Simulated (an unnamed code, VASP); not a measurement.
**One calculation of La3NO2, two programs**

```
La N O
1.0
    -3.69084    5.21381   -0.00315
     3.68085    5.20706   -0.00332
    -1.84502    2.61026   -5.52549
La N O
6 2 4
Direct
  0.25029 0.25000 0.99982
  0.74998 0.74998 0.00011
  0.91288 0.25019 0.67443
  0.41274 0.75005 0.67429
  0.58720 0.24989 0.32566
  0.08695 0.75009 0.32554
  0.49998 0.50002 0.99978
  0.99991 0.99979 0.00059
  0.66476 0.99989 0.67105
  0.16443 0.50015 0.67176
  0.33513 0.99986 0.32871
  0.83577 0.50009 0.32827
```

Change from the starting cell: cell x2, atoms moved at random (sigma 0.15 Å) and cell strained at random (1.5 %), then relaxed without symmetry.

Alike in both runs: functional PBE; k mesh 4 × 4 × 4; occupations gaussian, width 0.2 eV; no spin polarisation.

The unnamed code relaxed the structure, and its values are those at the end. VASP's run is a single point on that final structure, the one shown.

```csv
,VASP,unnamed code
version,VASP 6.6.1,unnamed code
potentials or method,"VASP PAW PBE potentials, release 64 (La, N, O)","scalar-relativistic, plane waves, PAW"
plane-wave cutoff (eV),520,420
valence electrons in the cell,100,100
```

```tsv
	VASP	unnamed code	unnamed code less VASP
gap on the k mesh at the Fermi level (eV)	none	none	-
pressure (GPa)	-0.2	0.1	+0.25
rms of the force components (eV/Å)	0.007	0.009	+0.0013
```

A gap of «none» marks a metal or a gap that the smearing closes. With one functional, cell and mesh, what is left measures potentials, basis and numerics.

Spin-orbit coupling is off throughout.

Time and hardware:

- unnamed code: 94 s of wall time on 1 thread of an AMD EPYC 9R45 (Zen 5), started by `dft run input.yaml --threads 1 --pin off --max-ram 2560MiB --backend cpu --events-out ev --progress --plain --runs-dir out`.

Each time is that of a single run on a host shared with other jobs, which can slow it. The unnamed code's time covers its whole relaxation, of 5 steps. The unnamed code was a development build.
